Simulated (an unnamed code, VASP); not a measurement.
## One calculation of Al16Cu, two programs

INCAR

```
SYSTEM = Al16Cu
ALGO = Normal
DIPOL = 0.5 0.5 0.303
EDIFF = 1E-6
ENCUT = 520
GGA = PE
IDIPOL = 3
ISIF = 2
ISMEAR = 0
IVDW = 12
LASPH = .TRUE.
LCHARG = .TRUE.
LDIPOL = .TRUE.
LELF = .TRUE.
LREAL = Auto
LVACPOTAV = .TRUE.
LVHAR = .TRUE.
LWAVE = .FALSE.
NBANDS = 44
NELM = 100
PREC = Accurate
SIGMA = 0.1
```

The input KPOINTS:

```
k-points
0
G
  5 4 1
  0 0 0
```

POSCAR

```
Al16Cu
1.0
    5.6324246412      0.0000000000      0.0000000000
    0.0000000000      7.9654513166      0.0000000000
    0.0000000000      0.0000000000     21.2293510975
Al Cu
16 1
Direct
    0.2500000000      0.2500000000      0.1884183827
    0.2500000000      0.7500000000      0.1884183827
    0.7500000000      0.2500000000      0.1884183827
    0.7500000000      0.7500000000      0.1884183827
    0.0000000000      0.0000000000      0.2547466541
    0.0000000000      0.5000000000      0.2547466541
    0.5000000000      0.0000000000      0.2547466541
    0.5000000000      0.5000000000      0.2547466541
    0.2500000000      0.2500000000      0.3240951258
    0.2500000000      0.7500000000      0.3240951258
    0.7500000000      0.2500000000      0.3240951258
    0.7500000000      0.7500000000      0.3240951258
    0.0000000000      0.0000000000      0.3876402562
    0.0000000000      0.5000000000      0.3876402562
    0.5000000000      0.0000000000      0.3876402562
    0.5000000000      0.5000000000      0.3876402562
    0.1666666667      0.0000000000      0.5289540432
```

Input for the unnamed code:

```yaml
crystal:
  lattice:
    - [5.6324246412, 0.0, 0.0]
    - [0.0, 7.9654513166, 0.0]
    - [0.0, 0.0, 21.2293510975]
  atoms:
    - { symbol: Al, position: [0.25, 0.25, 0.1884183827] }
    - { symbol: Al, position: [0.25, 0.75, 0.1884183827] }
    - { symbol: Al, position: [0.75, 0.25, 0.1884183827] }
    - { symbol: Al, position: [0.75, 0.75, 0.1884183827] }
    - { symbol: Al, position: [0.0, 0.0, 0.2547466541] }
    - { symbol: Al, position: [0.0, 0.5, 0.2547466541] }
    - { symbol: Al, position: [0.5, 0.0, 0.2547466541] }
    - { symbol: Al, position: [0.5, 0.5, 0.2547466541] }
    - { symbol: Al, position: [0.25, 0.25, 0.3240951258] }
    - { symbol: Al, position: [0.25, 0.75, 0.3240951258] }
    - { symbol: Al, position: [0.75, 0.25, 0.3240951258] }
    - { symbol: Al, position: [0.75, 0.75, 0.3240951258] }
    - { symbol: Al, position: [0.0, 0.0, 0.3876402562] }
    - { symbol: Al, position: [0.0, 0.5, 0.3876402562] }
    - { symbol: Al, position: [0.5, 0.0, 0.3876402562] }
    - { symbol: Al, position: [0.5, 0.5, 0.3876402562] }
    - { symbol: Cu, position: [0.1666666667, 0.0, 0.5289540432] }
basis:
  ecutwfc: 420
kpoints:
  mp_grid: { grid: [5, 4, 1] }
hamiltonian:
  xc: pbe
  dispersion: d3bj
scf:
  occupations: { method: gaussian, width: 0.1 }
output:
  forces: true
  eigenvalues: true
efield:
  axis: 3
  dipole_correction: true
  ramp_width: 0.04
```

Alike in both runs: task single point; functional PBE; dispersion D3(BJ); k mesh 5 × 4 × 1; occupations gaussian, width 0.1 eV; no spin polarisation.

```csv
,VASP,unnamed code
version,VASP 6.6.1,unnamed code
potentials or method,"VASP PAW PBE potentials, release 64 (Al, Cu)","scalar-relativistic, plane waves, PAW"
plane-wave cutoff (eV),520,420
valence electrons in the cell,59,67
```

The unnamed code gave:

| Quantity | Value |
| --- | --- |
| gap on the k mesh at the Fermi level (eV) | none |
| rms of the force components (eV/Å) | 0.230 |
| work function, face that differs most (eV) | 4.24 |

Problem. What did VASP give for the same quantities?

Solution. gap on the k mesh at the Fermi level (eV): none; rms of the force components (eV/Å): 0.229; work function, face that differs most (eV): 4.23.

Atom by atom the forces differ by 0.002 eV/Å (rms over components). A gap of «none» marks a metal or a gap that the smearing closes. VASP's potentials hold 59 valence electrons a cell and the unnamed code's 67, so a difference there can come from the potentials and not from the codes.

How long it took:

|  | unnamed code | VASP |
| --- | --- | --- |
| wall time | 32 s | not given |
| run on | 1 thread | 1 core |
| processor | Intel Xeon Platinum 8488C (Sapphire Rapids) | Intel Xeon 6975P-C (Granite Rapids) |
| launch command | `dft run input.yaml --threads 1 --pin off --max-ram 3072MiB --backend cpu --events-out ev --progress --plain --runs-dir out` | `mpirun -np 1 vasp_std > vasp.out` |

Each time is that of a single run on a shared host, so it is rough. A time includes anything else that the run computed. The unnamed code was a development build.
